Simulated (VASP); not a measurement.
The system is BaO.

```xyz
2
Lattice="0.0000 2.6939 2.6939 2.6939 0.0000 2.6939 2.6939 2.6939 0.0000" Properties=species:S:1:pos:R:3 pbc="T T T"
Ba    0.0000    0.0000    0.0000
O     2.6939    2.6939    2.6939
```

Program: VASP 6.6.1. Alike in all runs: task single point; no spin polarisation; cell as given; k mesh 8 × 8 × 8; smearing fermi-dirac 0.05 eV.

Q: Order these runs on this cell by their band gap on the k mesh, lowest first.
A. level LDA; potentials or basis VASP PAW LDA potentials, release 64 (Ba_sv, O); cutoff (eV) 600
B. level PBE; potentials or basis VASP PAW PBE potentials, release 64 (Ba_sv, O); cutoff (eV) 600
C. level r2SCAN; potentials or basis VASP PAW PBE potentials, release 64 (Ba_sv, O); cutoff (eV) 660

A: A (1.48 eV), B (1.65 eV), C (1.98 eV).

Caveats: spin-orbit coupling is left out, which moves the levels of the heavy elements.

A k mesh can miss the band edges.

Time and hardware: 3 timed runs behind this (inputs of 2 atoms) took 12 to 32 s of wall time each, on one MPI rank of Intel Xeon 6975P-C (Granite Rapids) or Intel Xeon Platinum 8259CL (Skylake/Cascade Lake). The hosts were shared, so the times are rough.
